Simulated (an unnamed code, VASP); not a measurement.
**TiMo in VASP and in the unnamed code**

```
Ti Mo
1.0
     1.62544   -2.40763    0.00000
     1.62544    2.40763    0.00000
     0.00000    0.00000    4.25072
Ti Mo
1 1
Direct
  0.50000 0.50000 0.50000
  0.00000 0.00000 0.00000
```

Change from the starting cell: strain +0.0200 x Voigt [1, 1, 0, 0, 0, 0], atoms carried along.

Alike in both runs: task single point; functional LDA; k mesh 18 × 18 × 12; occupations gaussian, width 0.15 eV; no spin polarisation.

|  | VASP | unnamed code |
| --- | --- | --- |
| version | VASP 6.6.1 | unnamed code |
| potentials or method | VASP PAW LDA potentials, release 64 (Ti_sv, Mo_sv) | scalar-relativistic, plane waves, PAW |
| plane-wave cutoff (eV) | 520 | 420 |
| valence electrons in the cell | 26 | 26 |

|  | VASP | unnamed code | unnamed code less VASP |
| --- | --- | --- | --- |
| gap on the k mesh at the Fermi level (eV) | none | none | - |
| pressure (GPa) | -16.6 | -16.9 | -0.36 |
| traceless stress, the component that is largest in VASP (GPa) | 1.77 | 1.76 | -0.015 |

LDA's correlation is that of Perdew and Zunger in VASP and of Perdew and Wang (1992) in the unnamed code. A gap of «none» marks a metal or a gap that the smearing closes.
